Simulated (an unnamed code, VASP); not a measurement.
## One calculation of HfGa2Te3, two programs

```
CELL_PARAMETERS angstrom
3.13031 1.80728 4.92896
-3.13031 1.80728 4.92896
0.00000 -3.61457 4.92896
ATOMIC_POSITIONS crystal
Hf 0.00000 0.00000 0.00000
Ga 0.62572 0.62572 0.62572
Ga 0.37428 0.37428 0.37428
Te 0.00000 0.50000 0.00000
Te 0.50000 0.00000 0.00000
Te 0.00000 0.00000 0.50000
```

Change from the starting cell: species swapped into the Tb2Al3Fe type (R-3m, No. 166).

Alike in both runs: task single point; functional PBE; k mesh 3 × 3 × 3; occupations gaussian, width 0.1 eV; no spin polarisation.

|  | VASP | unnamed code |
| --- | --- | --- |
| version | VASP 6.6.1 | unnamed code |
| potentials or method | VASP PAW PBE potentials, release 64 (Hf_pv, Ga_d, Te) | scalar-relativistic, plane waves, PAW |
| plane-wave cutoff (eV) | 520 | 420 |
| valence electrons in the cell | 54 | 100 |

```csv
,VASP,unnamed code,unnamed code less VASP
gap on the k mesh at the Fermi level (eV),none,none,-
pressure (GPa),-1.2,-1.1,+0.11
"traceless stress, the component that is largest in VASP (GPa)",-7.04,-6.98,+0.060
rms of the force components (eV/Å),0.035,0.035,0.0000
```

Atom by atom the forces differ by 0.000 eV/Å (rms over components). A gap of «none» marks a metal or a gap that the smearing closes. VASP's potentials hold 54 valence electrons a cell and the unnamed code's 100, so a difference there can come from the potentials and not from the codes.

The k mesh is coarse, so the values compare programs but aren't converged. Spin-orbit coupling is off throughout.

Cost of the runs:

- unnamed code: 11 s of wall time on 1 thread of an Intel Xeon at 2.5 GHz (Skylake/Cascade Lake), started by `dft run input.yaml --threads 1 --pin off --max-ram 2560MiB --backend cpu --events-out ev --progress --plain --runs-dir out`.

Each time is that of a single run on a host shared with other jobs, which can slow it. A time includes anything else that the run computed. The unnamed code was a development build.
